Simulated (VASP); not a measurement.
# Mg23GaO24 (a cell with a defect) in VASP: notebook, part 2 of 2

VASP 6.6.1.

## (3) Single point, PBE, collinear spin

INCAR

```
ALGO     = Normal         # electronic algorithm
EDIFF    = 1E-7           # SCF threshold, eV
ENCUT    = 520            # plane-wave cutoff, eV
GGA      = PE             # functional
ISIF     = 2              # what is computed and relaxed
ISMEAR   = 0              # smearing method
ISPIN    = 2              # spin polarisation
LASPH    = True           # aspherical terms in the spheres
LCHARG   = False          # write CHGCAR
LORBIT   = 11             # projections on sites
LREAL    = Auto         
LUSENCCL = False        
LWAVE    = False          # write WAVECAR
MAGMOM   = 0.2 0 0 0 0 0 0 0 0 0 0 0 0 0 0 0 0 0 0 0 0 0 0 0 0.2 0.2 0 0 0 0 0 0 0 0 0 0 0.2 0 0 0.2 0 0 0 0 0 0 0.2 0 # initial moments
NBANDS   = 136            # bands
NELECT   = 202.0        
NELM     = 150            # most SCF steps
PREC     = Accurate       # precision mode
SIGMA    = 0.05           # smearing width, eV
```

KPOINTS

```
k-points
0
Gamma
  2 2 2
```

POSCAR

```
Mg23GaO24
1.0
    5.2295670000     -3.0192920000     -4.1780410000
   -5.2295670000      3.0192920000     -4.1780410000
    5.2295670000      9.0578750000      4.1780400000
Ga Mg O
1 23 24
Direct
    0.7921644390      0.6247892898      0.1667805655
    0.2926566652      0.1242817372      0.1667811930
    0.6264854263      0.9588655526      0.3352288359
    0.1265643427      0.4569420878      0.3333900821
    0.4583625445      0.2925192017      0.5007556829
    0.9577191300      0.7937861254      0.5013867838
    0.2910690756      0.6254474275      0.6663899995
    0.7914200323      0.1257975815      0.6670932002
    0.1243663625      0.9585643432      0.8327966992
    0.6230885847      0.4591935590      0.8321619019
    0.9599025348      0.2903253263      0.0001073424
    0.4579843577      0.7904089063     -0.0017366653
    0.8765369074      0.0449069900      0.1667454284
    0.3719699095      0.5403232833      0.1667446855
    0.7074377097      0.3727000836      0.3349462381
    0.2123833936      0.8776301012      0.3349531923
    0.5418622608      0.7087228978      0.5006959718
    0.0420960872      0.2089580912      0.5006984194
    0.3751953044      0.0417089488      0.6667803948
    0.8751977964      0.5417116667      0.6667827646
    0.2078920088      0.3747944803      0.8327974531
    0.7081299272      0.8750307015      0.8327973919
    0.0441857727      0.7094777728     -0.0014000993
    0.5392479319      0.2045481774     -0.0013900901
    0.0393240611      0.8720377961      0.1667757559
    0.5448866556      0.3776044563      0.1667812355
    0.8746837161      0.2081035971      0.3325938126
    0.3746146119      0.7080251662      0.3325957228
    0.7090043281      0.5418086891      0.4992741849
    0.2075865703      0.0403921500      0.4992746688
    0.5416945970      0.8751730663      0.6667413995
    0.0416950395      0.3751754726      0.6667449839
    0.3764859431      0.2093274763      0.8342756229
    0.8750743412      0.7079138901      0.8342776077
    0.2087436980      0.5421988342      0.0009026088
    0.7088262384      0.0422820335      0.0009057406
    0.6294695413      0.7873660357      0.1667385694
    0.1268687798      0.2900144826      0.1667439233
    0.4579593000      0.1246736468      0.3324994179
    0.9543174278      0.6245338001      0.3287506255
    0.2913169604      0.4583296949      0.4995168269
    0.7913204160      0.9590853949      0.5002815820
    0.1245122329      0.7923883982      0.6667749912
    0.6245180530      0.2923934474      0.6667875644
    0.9585278711      0.1255795842      0.8339815074
    0.4577723532      0.6255666385      0.8332145144
    0.7923069863      0.4625744035      0.0047936752
    0.2922291128      0.9589826382      0.0010481166
```

Potentials or basis: VASP PAW PBE potentials, release 64 (Ga_d, Mg, O).

Command:

```
> cat potpaw_PBE.64/Ga_d/POTCAR potpaw_PBE.64/Mg/POTCAR potpaw_PBE.64/O/POTCAR > POTCAR
> mpirun -np 1 vasp_std > vasp.out
```

OUTCAR:

```text
EDIFF = 1E-7
   ENCUT = 520
   GGA = PE
   ISIF = 2
   ISMEAR = 0
   ISPIN = 2
   LASPH = True
   LORBIT = 11
   LREAL = Auto
   NELECT = 202.0
   NELM = 150
   PREC = Accurate

 ion  position               nearest neighbor table
   1  0.792  0.625  0.167-  47 1.96  40 1.96  37 1.96  25 2.07  26 2.07  13 2.92  14 2.92  23 2.93
                            16 2.93  24 2.93  15 2.93
   2  0.293  0.124  0.167-  39 2.00  48 2.00  38 2.00  26 2.11  25 2.11  24 2.89  15 2.89  23 2.90
                            16 2.90  14 2.90  13 2.90   4 3.48  11 3.48   3 3.49  12 3.49   5 3.49
   3  0.626  0.959  0.335-  42 1.99  39 2.02  37 2.05  27 2.09  28 2.09  16 2.88  15 2.88  17 2.89
                            18 2.89  13 2.92  14 2.92   6 3.46   8 3.47   5 3.49   2 3.49  12 3.52
   4  0.127  0.457  0.333-  41 2.00  38 2.01  40 2.05  27 2.09  28 2.09  13 2.88  14 2.88  18 2.90
                            17 2.90  16 2.92  15 2.92   5 3.47   2 3.48   7 3.48  11 3.49   6 3.52
   5  0.458  0.293  0.501-  44 2.01  41 2.01  39 2.03  29 2.09  30 2.10  16 2.89  15 2.89  17 2.90
                            18 2.90  19 2.90  20 2.90  10 3.47   4 3.47   7 3.48   8 3.48   3 3.49
   6  0.958  0.794  0.501-  42 2.00  43 2.01  40 2.06  29 2.08  30 2.08  17 2.89  18 2.89  20 2.90
                            19 2.90  15 2.92  16 2.92   3 3.46   9 3.47   8 3.47   7 3.49   4 3.52
   7  0.291  0.625  0.666-  43 2.01  46 2.01  41 2.02  31 2.09  32 2.09  17 2.90  19 2.90  18 2.90
                            20 2.90  21 2.90  22 2.90  12 3.47  10 3.47   5 3.48   4 3.48   9 3.48
   8  0.791  0.126  0.667-  44 2.01  42 2.01  45 2.02  31 2.09  32 2.09  22 2.90  21 2.90  19 2.90
                            20 2.90  18 2.90  17 2.90   3 3.47   6 3.47   9 3.48  11 3.48   5 3.48
   9  0.124  0.959  0.833-  43 2.01  45 2.01  48 2.03  33 2.09  34 2.10  24 2.89  23 2.89  21 2.90
[... 53 lines left out ...]
  47  0.792  0.463  0.005-   1 1.96  11 2.05  10 2.06  24 2.11  23 2.11
  48  0.292  0.959  0.001-   2 2.00  12 2.02   9 2.03  24 2.07  23 2.07

  LATTYP: Found a face centered orthorhombic cell.
 ALAT       =     8.3560820000
 B/A-ratio  =     1.4453146517
 C/A-ratio  =     2.5033582376

  Lattice vectors:

[... 1210 lines left out ...]
 k-point     1 :       0.0000    0.0000    0.0000
  band No.  band energies     occupation
      1     -15.4685      1.00000
      2     -15.0072      1.00000
      3     -14.9988      1.00000
      4     -14.6820      1.00000
      5     -14.6359      1.00000
      6     -14.4859      1.00000
[... 917 lines left out ...]
    112       9.2542      0.00000
    113       9.2638      0.00000
 [bands above 113 left out]

------------------------ aborting loop because EDIFF is reached ----------------------------------------

  FORCE on cell =-STRESS in cart. coord.  units (eV):
  Direction    XX          YY          ZZ          XY          YZ          ZX
  --------------------------------------------------------------------------------------
  -------------------------------------------------------------------------------------
  Total        4.1482733      4.3072230      8.0613996      0.1316677      0.0028086     -0.0018891
  in kB       12.5934420     13.0759858     24.4730183      0.3997205      0.0085264     -0.0057348
  external PRESSURE =      16.7141487 kB  Pullay stress =       0.0000000 kB

 VOLUME and BASIS-vectors are now :
 -----------------------------------------------------------------------------
  energy-cutoff  :      520.00
  volume of cell :      527.76
      direct lattice vectors                 reciprocal lattice vectors
     5.229567000 -3.019292000 -4.178041000     0.095610204 -0.000000010 -0.119673311
    -5.229567000  3.019292000 -4.178041000    -0.047805107  0.082800865 -0.119673311
     5.229567000  9.057875000  4.178040000     0.047805109  0.082800875  0.000000000

 POSITION                                       TOTAL-FORCE (eV/Angst)
 -----------------------------------------------------------------------------------
      1.74749      1.00532     -5.22327         0.022341     -0.016359      0.001559
      1.75272      1.00231     -1.04517        -0.035633      0.020799     -0.000648
      0.01490      4.04001     -5.22306         0.030043      0.182294     -0.000065
      0.01575      4.01731     -1.04500         0.148903     -0.036861      0.001477
      3.48602      4.03505     -1.04504         0.007398      0.048012     -0.000223
      3.47933      4.04654     -5.22305         0.010437      0.190798     -0.000588
[... 40 lines left out ...]
      1.74943     -0.95214     -5.22292         0.025364      0.603719     -0.000929
     -3.48135      2.02262     -5.22323         0.097264      0.131201      0.002476
 -----------------------------------------------------------------------------------
    total drift:                               -0.007176      0.009280      0.005978

  FREE ENERGIE OF THE ION-ELECTRON SYSTEM (eV)
  ---------------------------------------------------
  free  energy   TOTEN  =      -287.3563728835 eV

  energy  without entropy=     -287.3563728835  energy(sigma->0) =     -287.35637288

 total charge

# of ion       s       p       d       tot
------------------------------------------
    1        0.689   0.713  10.201  11.603
    2        0.156   0.183   0.080   0.419
    3        0.155   0.181   0.079   0.415
    4        0.155   0.181   0.079   0.415
    5        0.155   0.183   0.079   0.418
    6        0.155   0.181   0.079   0.415
[... 40 lines left out ...]
   47        1.549   3.526   0.000   5.075
   48        1.544   3.558   0.000   5.101
--------------------------------------------------
tot         41.348  90.142  12.036 143.526

 magnetization (x)

# of ion       s       p       d       tot
------------------------------------------
    1        0.000  -0.000   0.000  -0.000
    2       -0.000  -0.000  -0.000  -0.000
    3       -0.000  -0.000  -0.000  -0.000
    4       -0.000  -0.000  -0.000  -0.000
    5       -0.000  -0.000  -0.000  -0.000
    6        0.000   0.000   0.000   0.000
[... 40 lines left out ...]
   47        0.000  -0.000   0.000  -0.000
   48        0.000   0.000   0.000   0.000
--------------------------------------------------
tot          0.000   0.000   0.000   0.000
```

OSZICAR:

```text
N       E                     dE             d eps       ncg     rms          rms(c)
DAV:   1     0.164272755692E+04    0.16427E+04   -0.91092E+04  4352   0.144E+03
DAV:   2    -0.123580258498E+03   -0.17663E+04   -0.16672E+04  5640   0.343E+02
[... 11 lines left out ...]
DAV:  14    -0.287356385895E+03    0.40291E-04   -0.17758E-04  5472   0.466E-02    0.151E-02
DAV:  15    -0.287356374628E+03    0.11267E-04   -0.35023E-05  5976   0.376E-02    0.137E-02
DAV:  16    -0.287356372875E+03    0.17526E-05   -0.34094E-05  5416   0.221E-02    0.691E-03
DAV:  17    -0.287356373379E+03   -0.50364E-06   -0.10739E-05  5480   0.117E-02    0.559E-03
DAV:  18    -0.287356372923E+03    0.45603E-06   -0.17927E-06  5264   0.482E-03    0.287E-03
DAV:  19    -0.287356372883E+03    0.39467E-07   -0.80245E-07  5376   0.283E-03
   1 F= -.28735637E+03 E0= -.28735637E+03  d E =-.503054E-11  mag=    -0.0000
```

It took 9.7 min on 1 × NVIDIA H100 80GB with 1 thread of AMD EPYC 7R13 (Zen 3), shared host; peak memory 2 GiB.

What came out:

| Property | Result |
| --- | --- |
| Free energy | -287.3564 eV |
| Largest force | 0.621 eV/Å |
| Net moment | 0.00 μB per cell |
| Valence electrons inside the program's atomic spheres | Ga 11.60; Mg 0.42, 0.41 (each value once); O 5.08, 5.10 (each value once) |

Forces in eV/Å, atoms in the order of the input:
```
Ga   0.022 -0.016  0.002
Mg  -0.036  0.021 -0.001
Mg   0.030  0.182  0.000
Mg   0.149 -0.037  0.001
Mg   0.007  0.048  0.000
Mg   0.010  0.191 -0.001
Mg   0.017  0.024 -0.001
Mg  -0.013 -0.026 -0.001
Mg  -0.037 -0.030  0.001
Mg  -0.161 -0.104  0.000
Mg   0.107 -0.111  0.000
Mg  -0.143 -0.116  0.000
Mg  -0.064  0.036 -0.139
Mg  -0.064  0.037  0.139
Mg   0.093  0.102  0.136
Mg   0.094  0.102 -0.137
Mg   0.049  0.062  0.002
Mg   0.049  0.063 -0.002
Mg   0.018 -0.011 -0.001
Mg   0.018 -0.011 -0.001
Mg  -0.028 -0.072  0.003
Mg  -0.028 -0.073 -0.001
Mg  -0.043 -0.132 -0.137
Mg  -0.043 -0.133  0.135
O   -0.015  0.011  0.516
O   -0.013  0.008 -0.512
O   -0.093 -0.062  0.003
O   -0.094 -0.062 -0.004
O   -0.021 -0.103 -0.054
O   -0.022 -0.103  0.055
O   -0.010  0.006 -0.001
O   -0.010  0.006 -0.001
O    0.074  0.070 -0.052
O    0.076  0.070  0.054
O    0.009  0.111 -0.004
O    0.010  0.110  0.003
O    0.539 -0.308  0.000
O    0.029 -0.015  0.002
O   -0.063 -0.152  0.000
O   -0.511 -0.324 -0.001
O   -0.079 -0.023  0.000
O   -0.024 -0.123  0.000
O   -0.024 -0.051 -0.002
O    0.031  0.045 -0.002
O   -0.015  0.079  0.001
O    0.097  0.081  0.002
O    0.025  0.604 -0.001
O    0.097  0.131  0.002
```

Levels at points of the mesh, in eV from the Fermi level:
Spin up:
| k point | band 99 | band 100 | band 101 | band 102 | band 103 | band 104 |
| --- | --- | --- | --- | --- | --- | --- |
| (0.00, 0.00, 0.00) | -0.78 | -0.72 | -0.23 | 2.87 | 5.07 | 5.49 |
| (0.50, 0.00, 0.00) | -0.64 | -0.55 | -0.55 | 4.03 | 4.72 | 5.34 |
| (0.00, 0.50, 0.50) | -0.64 | -0.55 | -0.55 | 4.03 | 4.72 | 5.34 |
| (0.00, 0.50, 0.00) | -0.64 | -0.55 | -0.55 | 4.03 | 4.72 | 5.34 |
| (0.50, 0.00, 0.50) | -0.64 | -0.55 | -0.55 | 4.03 | 4.72 | 5.34 |
| (0.50, 0.50, 0.00) | -0.62 | -0.57 | -0.57 | 4.29 | 5.06 | 5.66 |
| (0.00, 0.00, 0.50) | -0.78 | -0.63 | -0.27 | 3.41 | 4.09 | 5.78 |
| (0.50, 0.50, 0.50) | -0.58 | -0.55 | -0.55 | 4.38 | 5.35 | 5.59 |
Spin down:
| k point | band 98 | band 99 | band 100 | band 101 | band 102 | band 103 | band 104 | band 105 |
| --- | --- | --- | --- | --- | --- | --- | --- | --- |
| (0.00, 0.00, 0.00) | -0.79 | -0.78 | -0.72 | -0.23 | 2.87 | 5.07 | 5.49 | 6.08 |
| (0.50, 0.00, 0.00) | -0.65 | -0.64 | -0.55 | -0.55 | 4.03 | 4.72 | 5.34 | 5.46 |
| (0.00, 0.50, 0.50) | -0.65 | -0.64 | -0.55 | -0.55 | 4.03 | 4.72 | 5.34 | 5.46 |
| (0.00, 0.50, 0.00) | -0.65 | -0.64 | -0.55 | -0.55 | 4.03 | 4.72 | 5.34 | 5.46 |
| (0.50, 0.00, 0.50) | -0.65 | -0.64 | -0.55 | -0.55 | 4.03 | 4.72 | 5.34 | 5.46 |
| (0.50, 0.50, 0.00) | -0.64 | -0.62 | -0.57 | -0.57 | 4.29 | 5.06 | 5.66 | 6.12 |
| (0.00, 0.00, 0.50) | -0.79 | -0.78 | -0.63 | -0.27 | 3.41 | 4.09 | 5.78 | 6.28 |
| (0.50, 0.50, 0.50) | -0.59 | -0.58 | -0.55 | -0.55 | 4.38 | 5.35 | 5.59 | 5.71 |

Caveat: the k points lie up to 0.48 Å⁻¹ apart; the cell carries a net charge on a neutralising background, which shifts energy and pressure; the cell is charged against a uniform background, so pressure and absolute levels hang on convention.
